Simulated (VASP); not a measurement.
**WSe2: single point with PBEsol**

WSe2:

```
W Se
1.0
    -3.27115    0.00000    0.00000
    -1.63558   -2.83290    0.00000
    -1.22668   -0.70822   13.22067
W Se
2 4
Direct
  0.19251 0.19251 0.56330
  0.65084 0.65084 0.06330
  0.09916 0.09916 0.93669
  0.55750 0.55750 0.43669
  0.28585 0.28585 0.18991
  0.49419 0.49419 0.68991
```

This cell differs from its parent crystal: the part above a cut slid along it.

* Program: VASP 6.6.1
* Task: single point
* Functional: PBEsol
* Potentials or basis: VASP PAW PBE potentials, release 64 (W_sv, Se)
* Cutoff: 520 eV
* k mesh: 9 × 9 × 2
* Occupations: gaussian, width 0.05 eV
* Spin: no spin polarisation
* Dipole correction: no
* Further INCAR settings: ALGO = Normal; EDIFF = 1e-06; NBANDS = 35

The pressure is 3.1 GPa and the largest force is 2.797 eV/Å. The band gap on the k mesh is zero (bands 26 and 27 overlap by 0.14 eV).

Forces on the atoms (eV/Å):
```
W   -0.002 -0.001 -0.009
W   -1.211 -0.699  1.709
Se   1.649  0.952 -2.049
Se   0.002  0.001 -0.088
Se  -0.445 -0.257  0.348
Se   0.007  0.004  0.089
```

Stress tensor (GPa, compression positive):
```
 0.81 -2.12 -4.66
-2.12  3.25 -2.69
-4.66 -2.69  5.27
```

Levels at points of the mesh, in eV from the Fermi level:
```tsv
k point	band 22	band 23	band 24	band 25	band 26	band 27	band 28	band 29	band 30	band 31
(0.00, 0.00, 0.00)	-1.90	-1.80	-1.70	-1.11	-0.69	0.51	0.93	2.18	2.20	2.30
(0.00, 0.00, 0.50)	-2.03	-1.70	-1.15	-0.97	-0.90	0.51	0.93	2.20	2.20	2.25
```

Wall time 2.1 min on 1 thread of AMD EPYC 9R45 96-Core Processor (Zen 5), with other jobs on the host, peak memory 0.31 GiB.

Caveat: the cell differs from its parent crystal (the part above a cut slid along it); the cell stands under pressure; the PAW data sets were made with another functional, which shifts forces and pressure a little; spin-orbit coupling is left out, which moves the levels of the heavy elements; this functional lacks dispersion, which binds layers or chains, so the pressure and a relaxed spacing across them are unreliable.
